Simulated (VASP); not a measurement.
Runs of VASP 6.6.1 on Re. The structure is that of space group P6_3/mmc (No. 194), or close to it. The cells are those of the table. 

| cell | gap on the mesh (eV) | pressure (GPa) |
| --- | --- | --- |
| a = 2.830, b = 2.830, c = 4.570 Å, angles 90.0, 90.0, 120.0°, 2 atoms | none | (a) |
| a = 2.866, b = 2.866, c = 4.625 Å, angles 90.0, 90.0, 120.0°, 2 atoms | none | -28.9 |
| a = 2.659, b = 2.659, c = 4.297 Å, angles 90.0, 90.0, 120.0°, 2 atoms | none | 62.4 |
| a = 2.775, b = 2.775, c = 4.484 Å, angles 90.0, 90.0, 120.0°, 2 atoms | none | (b) |
| a = 2.761, b = 2.761, c = 4.458 Å, angles 90.0, 90.0, 120.0°, 2 atoms | none | 5.6 |
| a = 2.747, b = 2.747, c = 4.439 Å, angles 90.0, 90.0, 120.0°, 2 atoms | none | 11.5 |
| a = 2.718, b = 2.718, c = 4.393 Å, angles 90.0, 90.0, 120.0°, 2 atoms | none | 25.8 |

Alike in all rows: task single point; level PBE; potentials or basis VASP PAW PBE potentials, release 64 (Re); no spin polarisation; k mesh 18 × 18 × 10; cutoff (eV) 520; smearing gaussian 0.1 eV.

Estimate the missing entries.

(a) -19.4; (b) -0.6.

Caveats: spin-orbit coupling is left out, which moves the levels of the heavy elements; the cell stands under pressure (at least some runs); the cell stands under tension (at least some runs).

A k mesh can miss the band edges, and the runs leave out spin-orbit coupling on Re.

A gap of «none» marks levels without a gap at the run's occupations.

Cost: 7 timed runs behind this (PBE single point; inputs of 2 atoms) took 53 to 95 s of wall time each (median 81 s), on one MPI rank of Intel Xeon 6975P-C (Granite Rapids). Launch command: `mpirun -np 1 vasp_std > vasp.out`. The hosts were shared with other jobs, which can slow a run.
